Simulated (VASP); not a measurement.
Write the native input for VASP 6.6.1 that does the following.

| Property | Result |
| --- | --- |
| Task | single point |
| Functional | PBE |
| Potentials or basis | VASP PAW PBE potentials, release 64 (Co, Si) |
| Cutoff | 520 eV |
| k mesh | 10 × 10 × 10 |
| Occupations | gaussian, width 0.15 eV |
| Spin | no spin polarisation |
| Dipole correction | no |
| Further INCAR settings | ALGO = Fast; EDIFF = 1e-06; NBANDS = 36 |

The structure of CoSi lies in POSCAR:

```
CoSi
1.0
    4.4308490675      0.0000000000      0.0000000000
    0.0000000000      4.4308490675      0.0000000000
    0.0000000000      0.0000000000      4.4308490675
Co Si
4 4
Direct
    0.1528370562      0.1528370562      0.1528370562
    0.3471629438      0.8471629438      0.6528370562
    0.6528370562      0.3471629438      0.8471629438
    0.8471629438      0.6528370562      0.3471629438
    0.8438205509      0.8438205509      0.8438205509
    0.6561794491      0.1561794491      0.3438205509
    0.3438205509      0.6561794491      0.1561794491
    0.1561794491      0.3438205509      0.6561794491
```

This cell differs from its parent crystal: atoms displaced along a vibrational mode.

These files were run (other wordings do the same):

INCAR

```
ALGO = Fast
EDIFF = 1E-6
ENCUT = 520
GGA = PE
ISIF = 2
ISMEAR = 0
LASPH = T
LCHARG = F
LREAL = F
LWAVE = F
NBANDS = 36
NELM = 100
PREC = Accurate
SIGMA = 0.15
```

KPOINTS

```
k-points
0
Gamma
  10 10 10
```

Potentials or basis: VASP PAW PBE potentials, release 64 (Co, Si).

The run is started by

```bash
$ cat potpaw_PBE.64/Co/POTCAR potpaw_PBE.64/Si/POTCAR > POTCAR
$ mpirun -np 1 vasp_std > vasp.out
```

Results of the run:

```
Pressure               : -0.9 GPa
Largest force          : 0.485 eV/Å
Band gap on the k mesh : zero (bands 26 and 27 overlap by 0.22 eV)
```

Caveat: the cell differs from its parent crystal (atoms displaced along a vibrational mode).

Wall time 7.2 min on 1 thread of Oxide Virtual Turin-like Processor (shared host), peak memory 0.3 GiB.
